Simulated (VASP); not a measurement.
# Si7Ge (Pm) in VASP: single point with PBEsol

Aim: the single point of Si7Ge with PBEsol.

All numbers are computed with VASP 6.6.1; they aren't measurements. Logs are shortened: lines on timing, memory, paths and dates and some standing lists are left out, and cuts for length are marked.

## Step 1: The cell of the first run

It takes space group Pm (No. 6, monoclinic). The conventional cell has a = 6.353 Å, b = 3.844 Å, c = 6.655 Å, α = 90.00°, β = 90.00°, γ = 90.00°. Within 3.1 Å of Ge (site symmetry m) lie 4 Si at 2.38 to 2.41 Å. Si (site symmetry m) has 4 Si at 2.34 to 2.37 Å within 3.1 Å. Within 3.1 Å of Si (site symmetry m) lie 4 Si at 2.35 to 2.36 Å. Si (site symmetry m) has 4 Si at 2.35 to 2.37 Å within 3.1 Å. Si (site symmetry m) has 3 Si at 2.35 Å and 1 Ge at 2.41 Å within 3.1 Å. Si (site symmetry m) has 4 Si at 2.36 to 2.37 Å within 3.1 Å. Within 3.1 Å of Si (site symmetry m) lie 2 Si at 2.34 to 2.36 Å and 2 Ge at 2.38 Å. Within 3.1 Å of Si (site symmetry m) lie 3 Si at 2.35 to 2.37 Å and 1 Ge at 2.39 Å.

## Step 2: Single point, PBEsol

INCAR

```
SYSTEM = Si7Ge
ALGO = Normal ; EDIFF = 1E-6
ENCUT = 500 ; GGA = PS
GGA_COMPAT = .FALSE. ; ISIF = 2
ISMEAR = 0 ; LASPH = .TRUE.
LCHARG = .TRUE. ; LELF = .TRUE.
LREAL = .FALSE. ; LVHAR = .TRUE.
LWAVE = .FALSE. ; NBANDS = 31
NELM = 120 ; PREC = Accurate
SIGMA = 0.01
```

KPOINTS

```
k-points
0
G
  4 4 2
  0 0 0
```

POSCAR

```
Si7Ge
1.0
   -3.8436892411      0.0000000000      0.0000000000
    0.0000000000      0.0000692543     -6.3526870086
    0.0000000000     -6.6551433671      0.0000725329
Ge Si
1 7
Direct
    0.0000000000     -0.0007712591      0.6664415875
    0.5000000000      0.0003745104      0.1668977282
    0.5000000000      0.4999630374      0.8345798076
    0.0000000000      0.5004644049      0.3320922741
    0.0000000000      0.6204230952      0.6664794927
    0.5000000000      0.6274471053      0.1669488448
    0.5000000000      0.1282082958      0.8374416727
    0.0000000000      0.1278908101      0.3291185925
```

Potentials or basis: VASP PAW PBE potentials, release 64 (Ge_d, Si).

Command:

```bash
$ cat potpaw_PBE.64/Ge_d/POTCAR potpaw_PBE.64/Si/POTCAR > POTCAR
$ mpirun -np 1 vasp_std > vasp.out
```

OUTCAR:

```text
SYSTEM = Si7Ge
   EDIFF = 1E-6
   ENCUT = 500
   GGA = PS
   ISIF = 2
   ISMEAR = 0
   LASPH = .TRUE.
   LREAL = .FALSE.
   NELM = 120
   PREC = Accurate

 ion  position               nearest neighbor table
   1  0.000  0.999  0.666-   7 2.38   7 2.38   8 2.39   5 2.41
   2  0.500  0.000  0.167-   7 2.34   8 2.35   8 2.35   6 2.37
   3  0.500  0.500  0.835-   5 2.35   5 2.35   6 2.36   7 2.36
   4  0.000  0.500  0.332-   5 2.35   6 2.36   6 2.36   8 2.37
   5  0.000  0.620  0.666-   3 2.35   3 2.35   4 2.35   1 2.41
   6  0.500  0.627  0.167-   3 2.36   4 2.36   4 2.36   2 2.37
   7  0.500  0.128  0.837-   2 2.34   3 2.36   1 2.38   1 2.38
   8  0.000  0.128  0.329-   2 2.35   2 2.35   4 2.37   1 2.39

  LATTYP: Found a simple monoclinic cell.
 ALAT       =     6.3526870090
 B/A-ratio  =     0.6050493650
 C/A-ratio  =     1.0476107761
 COS(beta)  =    -0.0000218003

  Lattice vectors:

 A1 = (   0.0000000000,   0.0000692543,  -6.3526870086)
 A2 = (   3.8436892411,   0.0000000000,   0.0000000000)
 A3 = (   0.0000000000,  -6.6551433671,   0.0000725329)

Analysis of symmetry for initial positions (statically):
=====================================================================
 Subroutine PRICEL returns:
 Original cell was already a primitive cell.

 Routine SETGRP: Setting up the symmetry group for a
 simple monoclinic supercell.

 Subroutine GETGRP returns: Found  2 space group operations
 (whereof  2 operations were pure point group operations)
 out of a pool of  4 trial point group operations.

The static configuration has the point symmetry C_1h.

Analysis of symmetry for dynamics (positions and initial velocities):
=====================================================================
 Subroutine PRICEL returns:
 Original cell was already a primitive cell.

 Routine SETGRP: Setting up the symmetry group for a
 simple monoclinic supercell.

 Subroutine GETGRP returns: Found  2 space group operations
 (whereof  2 operations were pure point group operations)
 out of a pool of  4 trial point group operations.

The dynamic configuration has the point symmetry C_1h.

 Subroutine INISYM returns: Found  2 space group operations
 (whereof  2 operations are pure point group operations),
 and found     1 'primitive' translations

----------------------------------------------------------------------------------------

                                     Primitive cell

  volume of cell :     162.5037

  direct lattice vectors                    reciprocal lattice vectors
    -3.843689241  0.000000000  0.000000000    -0.260166714  0.000000000  0.000000000
     0.000000000  0.000069254 -6.352687009     0.000000000 -0.000001716 -0.157413705
     0.000000000 -6.655143367  0.000072533     0.000000000 -0.150259723 -0.000001638

  length of vectors
     3.843689241  6.352687009  6.655143367     0.260166714  0.157413705  0.150259723

  position of ions in fractional coordinates (direct lattice)
     0.000000000  0.999228741  0.666441588
     0.500000000  0.000374510  0.166897728
     0.500000000  0.499963037  0.834579808
     0.000000000  0.500464405  0.332092274
     0.000000000  0.620423095  0.666479493
     0.500000000  0.627447105  0.166948845
     0.500000000  0.128208296  0.837441673
     0.000000000  0.127890810  0.329118593

  ion indices of the primitive-cell ions
   primitive index   ion index
                 1           1
                 2           2
                 3           3
                 4           4
                 5           5
                 6           6
                 7           7
                 8           8

----------------------------------------------------------------------------------------

 KPOINTS: k-points

Automatic generation of k-mesh.
 Grid dimensions read from file:
 generate k-points for:    4    4    2

 Generating k-lattice:

  Cartesian coordinates                     Fractional coordinates (reciprocal lattice)
    -0.065041679  0.000000000  0.000000000     0.250000000  0.000000000  0.000000000
     0.000000000 -0.000000429 -0.039353426     0.000000000  0.250000000  0.000000000
     0.000000000 -0.075129862 -0.000000819     0.000000000  0.000000000  0.500000000

  Length of vectors
     0.065041679  0.039353426  0.075129862

  Shift w.r.t. Gamma in fractional coordinates (k-lattice)
     0.000000000  0.000000000  0.000000000

 Subroutine IBZKPT returns following result:
 ===========================================

 Found     18 irreducible k-points:

 Following reciprocal coordinates:
            Coordinates               Weight
  0.000000  0.000000  0.000000      1.000000
  0.250000  0.000000  0.000000      2.000000
  0.500000  0.000000  0.000000      1.000000
  0.000000  0.250000  0.000000      2.000000
  0.250000  0.250000  0.000000      4.000000
  0.500000  0.250000  0.000000      2.000000
[... 10 lines left out ...]
  0.250000  0.500000  0.500000      2.000000
  0.500000  0.500000  0.500000      1.000000
   k-points           NKPTS =     18   k-points in BZ     NKDIM =     18   number of bands    NBANDS=     31
   number of dos      NEDOS =    301   number of ions     NIONS =      8
   total plane-waves  NPLWV =  67200
   dimension x,y,z NGX =    28 NGY =   48 NGZ =   50
   dimension x,y,z NGXF=    56 NGYF=   96 NGZF=  100
   ions per type =               1   7
   NGX,Y,Z   is equivalent  to a cutoff of  12.11, 12.56, 12.49 a.u.
   NGXF,Y,Z  is equivalent  to a cutoff of  24.22, 25.12, 24.98 a.u.
 SYSTEM =  Si7Ge
   PREC   = accura    normal or accurate (medium, high low for compatibility)
   ISTART =      0    job   : 0-new  1-cont  2-samecut
   ICHARG =      2    charge: 1-file 2-atom 10-const
   ISPIN  =      1    spin polarized calculation?
   LNONCOLLINEAR =      F non collinear calculations
   LSORBIT =      F    spin-orbit coupling
   LASPH  =      T    aspherical Exc in radial PAW
   ENCUT  =  500.0 eV  36.75 Ry    6.06 a.u.   7.01 11.58 12.13*2*pi/ulx,y,z
   NELM   =    120;   NELMIN=  2; NELMDL= -5     # of ELM steps
   EDIFF  = 0.1E-05   stopping-criterion for ELM
   LREAL  =      F    real-space projection
   EDIFFG = 0.1E-04   stopping-criterion for IOM
   NSW    =      0    number of steps for IOM
   IBRION =     -1    ionic relax: 0-MD 1-quasi-New 2-CG
   NFREE  =      0    steps in history (QN), initial steepest desc. (CG)
   ISIF   =      2    stress and relaxation
   ISYM   =      2    0-nonsym 1-usesym 2-fastsym
   POTIM  = 0.5000    time-step for ionic-motion
   TEBEG  =    0.0;   TEEND  =   0.0 temperature during run
   PSTRESS=    0.0 pullay stress
   NELECT =      42.0000    total number of electrons
   NUPDOWN=      -1.0000    fix difference up-down
   EMIN   =  10.00;   EMAX   =-10.00  energy-range for DOS
   EFERMI =   0.00;   METHOD = LEGACY
   ISMEAR =     0;   SIGMA  =   0.01  broadening in eV -4-tet -1-fermi 0-gaus
   EFERMI_NEDOS =   21; number of points for ismear=-14 and -15
   IALGO  =     38    algorithm
   IMIX   =      4    mixing-type and parameters
     AMIX     =   0.40;   BMIX     =  1.00
     AMIX_MAG =   1.60;   BMIX_MAG =  1.00
  volume/ion in A,a.u.               =      20.31       137.08
  Fermi-wavevector in a.u.,A,eV,Ry     =   1.042806  1.970618 14.795580  1.087444
  Thomas-Fermi vector in A             =   2.177487
   LORBIT       =      0    0 simple, 1 ext, 2 COOP (PROOUT), +10 PAW based schemes
   GGA     = PS    functional components
   LHFCALC =     F    Hartree Fock is set to
   AEXX    =    0.0000 exact exchange contribution
   IVDW    =     0    specifies the selected vdW correction
   LEPSILON=     F    determine dielectric tensor
   LRPA    =     F    only Hartree local field effects (RPA)
 non-spin polarized calculation
 Gauss-broadening in eV      SIGMA  =   0.01
  energy-cutoff  :      500.00
  volume of cell :      162.50
 maximum number of plane-waves:      4162
   NGX = 15   NGY = 23   NGZ = 25

 number of electron      42.0000004 magnetization

 Free energy of the ion-electron system (eV)
  ---------------------------------------------------
  ext. energy  EPLUGINS =         0.00000000
  ---------------------------------------------------
  free energy    TOTEN  =       -44.86598562 eV

  energy without entropy =      -44.86598562  energy(sigma->0) =      -44.86598562

 E-fermi :   6.0658     XC(G=0):  -9.6340

 val. band max:        5.9465669493   @ k =   0.0000   0.0000   0.0000
 cond. band min:       6.1386031439   @ k =   0.5000  -0.0000   0.5000
 fundamental gap:      0.1920361946
 Fermi energy:         6.0658131636

 k-point     1 :       0.0000    0.0000    0.0000
  band No.  band energies     occupation
      1     -18.4419      2.00000
      2     -18.4384      2.00000
      3     -18.4314      2.00000
      4     -18.4117      2.00000
      5     -18.4061      2.00000
      6      -6.4546      2.00000
[... 23 lines left out ...]
     30       9.1040      0.00000
     31      10.1049      0.00000

 k-point     2 :       0.2500    0.0000    0.0000
  band No.  band energies     occupation
      1     -18.4408      2.00000
      2     -18.4361      2.00000
      3     -18.4331      2.00000
      4     -18.4093      2.00000
      5     -18.4076      2.00000
      6      -5.9163      2.00000
[... 23 lines left out ...]
     30      10.4725      0.00000
     31      10.7850      0.00000

 k-point     3 :       0.5000    0.0000    0.0000
  band No.  band energies     occupation
      1     -18.4404      2.00000
      2     -18.4361      2.00000
      3     -18.4326      2.00000
      4     -18.4091      2.00000
      5     -18.4064      2.00000
      6      -4.5489      2.00000
[... 23 lines left out ...]
     30      10.6826      0.00000
     31      10.8247      0.00000

 k-point     4 :       0.0000    0.2500    0.0000
  band No.  band energies     occupation
      1     -18.4419      2.00000
      2     -18.4384      2.00000
      3     -18.4314      2.00000
      4     -18.4117      2.00000
      5     -18.4061      2.00000
      6      -6.2564      2.00000
[... 23 lines left out ...]
     30       9.6628      0.00000
     31       9.7146      0.00000

 k-point     5 :       0.2500    0.2500    0.0000
  band No.  band energies     occupation
      1     -18.4408      2.00000
      2     -18.4361      2.00000
      3     -18.4331      2.00000
      4     -18.4093      2.00000
      5     -18.4076      2.00000
      6      -5.7198      2.00000
[... 23 lines left out ...]
     30       9.9397      0.00000
     31      10.1213      0.00000
[... 338 lines left out ...]
     30       9.7221      0.00000
     31       9.8765      0.00000

 k-point    16 :       0.0000    0.5000    0.5000
  band No.  band energies     occupation
      1     -18.4418      2.00000
      2     -18.4384      2.00000
      3     -18.4314      2.00000
      4     -18.4117      2.00000
      5     -18.4061      2.00000
      6      -5.2356      2.00000
[... 23 lines left out ...]
     30      10.6599      0.00000
     31      10.7258      0.00000

 k-point    17 :       0.2500    0.5000    0.5000
  band No.  band energies     occupation
      1     -18.4407      2.00000
      2     -18.4362      2.00000
      3     -18.4331      2.00000
      4     -18.4093      2.00000
      5     -18.4076      2.00000
      6      -4.7389      2.00000
[... 23 lines left out ...]
     30      10.5125      0.00000
     31      10.5566      0.00000

 k-point    18 :       0.5000    0.5000    0.5000
  band No.  band energies     occupation
      1     -18.4403      2.00000
      2     -18.4361      2.00000
      3     -18.4325      2.00000
      4     -18.4091      2.00000
      5     -18.4063      2.00000
      6      -3.8976      2.00000
[... 23 lines left out ...]
     30      11.4018      0.00000
     31      11.4486      0.00000

------------------------ aborting loop because EDIFF is reached ----------------------------------------

  FORCE on cell =-STRESS in cart. coord.  units (eV):
  Direction    XX          YY          ZZ          XY          YZ          ZX
  --------------------------------------------------------------------------------------
  -------------------------------------------------------------------------------------
  Total        1.0666503     -0.6200203     -0.0777979      0.0000000     -0.0004498      0.0000000
  in kB       10.5164584     -6.1129857     -0.7670349      0.0000000     -0.0044347      0.0000000
  external PRESSURE =       1.2121459 kB  Pullay stress =       0.0000000 kB

 VOLUME and BASIS-vectors are now :
 -----------------------------------------------------------------------------
  energy-cutoff  :      500.00
  volume of cell :      162.50
      direct lattice vectors                 reciprocal lattice vectors
    -3.843689241  0.000000000  0.000000000    -0.260166714  0.000000000  0.000000000
     0.000000000  0.000069254 -6.352687009     0.000000000 -0.000001716 -0.157413705
     0.000000000 -6.655143367  0.000072533     0.000000000 -0.150259723 -0.000001638

 POSITION                                       TOTAL-FORCE (eV/Angst)
 -----------------------------------------------------------------------------------
      0.00000     -4.43520     -6.34774         0.000000      0.010063      0.000385
     -1.92184     -1.11073     -0.00237         0.000000      0.029976      0.002785
     -1.92184     -5.55421     -3.17605         0.000000     -0.006969      0.002516
      0.00000     -2.21009     -3.17927         0.000000     -0.023812      0.004976
      0.00000     -4.43547     -3.94131         0.000000      0.023112     -0.013466
     -1.92184     -1.11103     -3.98596         0.000000      0.007755      0.001940
     -1.92184     -5.57329     -0.81441         0.000000     -0.019654     -0.004174
      0.00000     -2.19032     -0.81243         0.000000     -0.020472      0.005038
 -----------------------------------------------------------------------------------
    total drift:                                0.000000      0.000941      0.000608

  FREE ENERGIE OF THE ION-ELECTRON SYSTEM (eV)
  ---------------------------------------------------
  free  energy   TOTEN  =       -44.8659856207 eV

  energy  without entropy=      -44.8659856207  energy(sigma->0) =      -44.86598562
```

Wall time 47 s (1 thread of Intel Xeon (Emerald Rapids), shared host); peak memory 0.28 GiB.

What came out:

| Quantity | Value |
| --- | --- |
| Free energy | -44.8660 eV |
| Pressure | 0.1 GPa |
| Largest force | 0.030 eV/Å |
| Band gap on the k mesh | 0.19 eV (least direct gap 0.27 eV) |

Forces in eV/Å, atoms in the order of the input:
```
Ge   0.000  0.010  0.000
Si   0.000  0.030  0.003
Si   0.000 -0.007  0.003
Si   0.000 -0.024  0.005
Si   0.000  0.023 -0.013
Si   0.000  0.008  0.002
Si   0.000 -0.020 -0.004
Si   0.000 -0.020  0.005
```

Stress tensor (GPa, compression positive):
```
 1.05  0.00  0.00
 0.00 -0.61  0.00
 0.00  0.00 -0.08
```

Levels at points of the mesh, in eV from the valence-band top:
| k point | band 19 | band 20 | band 21 | band 22 | band 23 | band 24 |
| --- | --- | --- | --- | --- | --- | --- |
| (0.00, 0.00, 0.00) | -0.37 | -0.01 | 0.00 | 0.27 | 0.79 | 1.90 |
| (0.50, 0.00, 0.00) | -2.83 | -2.72 | -2.67 | 1.26 | 1.27 | 3.65 |
| (0.00, 0.50, 0.00) | -1.04 | -0.88 | -0.86 | 0.64 | 0.81 | 1.42 |
| (0.50, 0.50, 0.00) | -2.38 | -2.36 | -2.22 | 1.55 | 1.61 | 1.69 |
| (0.00, 0.00, 0.50) | -1.41 | -0.99 | -0.81 | 0.83 | 0.96 | 2.78 |
| (0.50, 0.00, 0.50) | -3.06 | -1.51 | -1.46 | 0.19 | 0.36 | 2.06 |
| (0.00, 0.50, 0.50) | -1.96 | -1.95 | -1.70 | 1.27 | 1.31 | 1.35 |
| (0.50, 0.50, 0.50) | -2.47 | -2.40 | -2.37 | 0.50 | 0.76 | 0.78 |

Caveat: the k points lie up to 0.47 Å⁻¹ apart; the PAW data sets were made with another functional, which shifts forces and pressure a little.
